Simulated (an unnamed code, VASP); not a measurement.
La3YO2 in VASP and in the unnamed code

Contents of INCAR:

```
PREC = Accurate ; ENCUT = 600
EDIFF = 1E-7 ; ISMEAR = 0
SIGMA = 0.2 ; LREAL = False
LASPH = True ; NELM = 60
ALGO = Normal ; ISIF = 3
LWAVE = False ; LCHARG = False
GGA = PE ; IBRION = 2
NSW = 36 ; EDIFFG = -0.08
```

KPOINTS

```
regular mesh
0
Gamma
  3 3 3
```

POSCAR

```
La3YO2
1.0
    3.2922921000      1.9008057300      3.5257820200
   -3.2922921000      1.9008057300      3.5257820200
    0.0000000000     -3.8016114600      3.5257820200
La Y O
3 1 2
Direct
    0.0000000000      0.0000000000      0.5000000000
    0.5000000000      0.0000000000      0.0000000000
    0.0000000000      0.5000000000      0.0000000000
    0.5000000000      0.5000000000      0.5000000000
    0.7039426600      0.7039426600      0.7039426600
    0.2960573400      0.2960573400      0.2960573400
```

Input for the unnamed code:

```yaml
crystal:
  lattice:
    - [3.2922921, 1.90080573, 3.52578202]
    - [-3.2922921, 1.90080573, 3.52578202]
    - [0.0, -3.80161146, 3.52578202]
  atoms:
    - { symbol: La, position: [0.0, 0.0, 0.5] }
    - { symbol: La, position: [0.5, 0.0, 0.0] }
    - { symbol: La, position: [0.0, 0.5, 0.0] }
    - { symbol: "Y", position: [0.5, 0.5, 0.5] }
    - { symbol: O, position: [0.70394266, 0.70394266, 0.70394266] }
    - { symbol: O, position: [0.29605734, 0.29605734, 0.29605734] }
basis:
  ecutwfc: 420
kpoints:
  mp_grid: { grid: [3, 3, 3] }
hamiltonian:
  xc: pbe
scf:
  occupations: { method: gaussian, width: 0.2 }
  lower_state_search: "off"
output:
  forces: true
  stress: true
  eigenvalues: true
relax:
  adjacent_minimum: "off"
  f_tol: 0.08
  max_steps: 16
  cell: { stress_tol: 0.8 }
```

Alike in both runs: task relaxation of cell and atoms; functional PBE; k mesh 3 × 3 × 3; occupations gaussian, width 0.2 eV; no spin polarisation.

|  | VASP | unnamed code |
| --- | --- | --- |
| version | VASP 6.6.1 | unnamed code |
| potentials or method | VASP PAW PBE potentials, release 64 (La, Y_sv, O), cutoff 600 eV | scalar-relativistic, plane waves, PAW |
| valence electrons in the cell | 56 | 56 |

|  | VASP | unnamed code | unnamed code less VASP |
| --- | --- | --- | --- |
| gap on the k mesh at the Fermi level, each at its own relaxed structure (eV) | none | none | - |
| relaxed volume (Å³/atom) | 27.45 | 27.45 | -0.002 |
| relaxed cell length with the largest relative difference (Å) | 5.482 | 5.481 | -0.0001 |

A gap of «none» marks a metal or a gap that the smearing closes.

The k mesh is coarse, so the values compare programs but aren't converged. Neither program's run includes spin-orbit coupling. Noted on VASP's run: the volume moved by over 15 %.

Cost of the runs:

- unnamed code: 20 s of wall time on 1 thread of an Intel Xeon Platinum 8488C (Sapphire Rapids), started by `dft run input.yaml --threads 1 --pin off --max-ram 2560MiB --backend cpu --events-out ev --progress --plain --runs-dir out`.

Each time is that of a single run on a host shared with other jobs, which can slow it. The unnamed code's time covers its whole relaxation, of 9 steps. The unnamed code was a development build. These times show the scale of the cost.
